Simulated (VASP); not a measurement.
Here is a VASP 6.6.1 calculation.

File POSCAR:

```
Li16H
1.0
    6.9800000000      0.0000000000      0.0000000000
    0.0000000000      6.9800000000      0.0000000000
    0.0000000000      0.0000000000      6.9800000000
Li H
16 1
Direct
   -0.0368911175      0.0292836676      0.0347134670
    0.5228080229     -0.0188681948     -0.0522779370
    0.0075501433      0.4799140401     -0.0337106017
   -0.0047277937      0.0003438395      0.4956446991
    0.2608739255      0.2342693410      0.2231805158
    0.4727793696      0.4511318052     -0.0114183381
    0.4979226361      0.0402865330      0.4912320917
    0.7518481375      0.2605444126      0.2468481375
   -0.0119914040      0.4806017192      0.4791833811
    0.2525358166      0.7455300860      0.2616618911
    0.2145558739      0.1958882521      0.7911891117
    0.4948997135      0.4933237822      0.5455300860
    0.7985386819      0.7457449857      0.2329369628
    0.7729942693      0.2547707736      0.7643696275
    0.2472206304      0.8005300860      0.7903581662
    0.7705444126      0.8088681948      0.7568767908
   -0.0533810888      0.1072492837      0.7020630372
```

INCAR.step1

```
SYSTEM = Li16H
PREC     = Accurate       ! precision mode
ENCUT    = 520            ! plane-wave cutoff, eV
ISMEAR   = -1             ! smearing method
SIGMA    = 0.05           ! smearing width, eV
LREAL    = Auto         
LASPH    = .True.         ! aspherical terms in the spheres
NELM     = 100            ! most SCF steps
NBANDS   = 38             ! bands
GGA      = PE             ! functional
ALGO     = Normal         ! electronic algorithm
EDIFF    = 1E-4           ! SCF threshold, eV
LWAVE    = .True.         ! write WAVECAR
LCHARG   = .False.        ! write CHGCAR
```

File INCAR.step2:

```
SYSTEM = Li16H
PREC     = Accurate       ! precision mode
ENCUT    = 520            ! plane-wave cutoff, eV
EDIFF    = 1E-7           ! SCF threshold, eV
ISMEAR   = -1             ! smearing method
SIGMA    = 0.05           ! smearing width, eV
LREAL    = Auto         
LASPH    = .True.         ! aspherical terms in the spheres
NELM     = 100            ! most SCF steps
ALGO     = Normal         ! electronic algorithm
ISIF     = 2              ! what is computed and relaxed
LWAVE    = .False.        ! write WAVECAR
LCHARG   = .False.        ! write CHGCAR
METAGGA  = R2SCAN         ! meta-GGA
LMIXTAU  = .True.       
NBANDS   = 38             ! bands
ISTART   = 1
```

File KPOINTS:

```
Automatic mesh
0
Gamma
  2 2 2
  0 0 0
```

Potentials or basis: VASP PAW PBE potentials, release 64 (Li_sv, H).

Command:

```bash
$ cat potpaw_PBE.64/Li_sv/POTCAR potpaw_PBE.64/H/POTCAR > POTCAR
$ cp INCAR.step1 INCAR
$ mpirun -np 1 vasp_std > vasp.out
$ cp INCAR.step2 INCAR
$ mpirun -np 1 vasp_std > vasp.out
```

**Question.** Predict the largest force.

**Answer.** 0.940 eV/Å.

**Question.** What does it give for the band gap on the k mesh?

**Answer.** Zero (an odd number of electrons rules out a gap without spin polarisation).

Forces on the atoms (eV/Å):
```
Li   0.295  0.060 -0.250
Li  -0.157  0.357  0.736
Li   0.003  0.400  0.237
Li   0.184  0.001 -0.413
Li  -0.150 -0.051  0.196
Li   0.299  0.283 -0.055
Li   0.045 -0.166  0.033
Li  -0.198  0.044 -0.108
Li   0.302 -0.053  0.276
Li   0.121  0.086 -0.167
Li  -0.102  0.125 -0.536
Li  -0.090  0.129 -0.052
Li  -0.540 -0.154  0.002
Li  -0.484  0.131 -0.100
Li  -0.323 -0.512 -0.198
Li   0.321 -0.374 -0.353
H    0.474 -0.306  0.752
```

Caveat: the k points lie up to 0.45 Å⁻¹ apart, too coarse for converged energies and pressures of a metal; the atoms stand as in a frame of molecular dynamics; the PAW data sets were made with another functional, which shifts forces and pressure a little.

Run time: the r2SCAN single point behind this (17 atoms in its input) took 18 min of wall time on one MPI rank of Intel Xeon 8259CL. The host was shared with other jobs, which can slow a run.
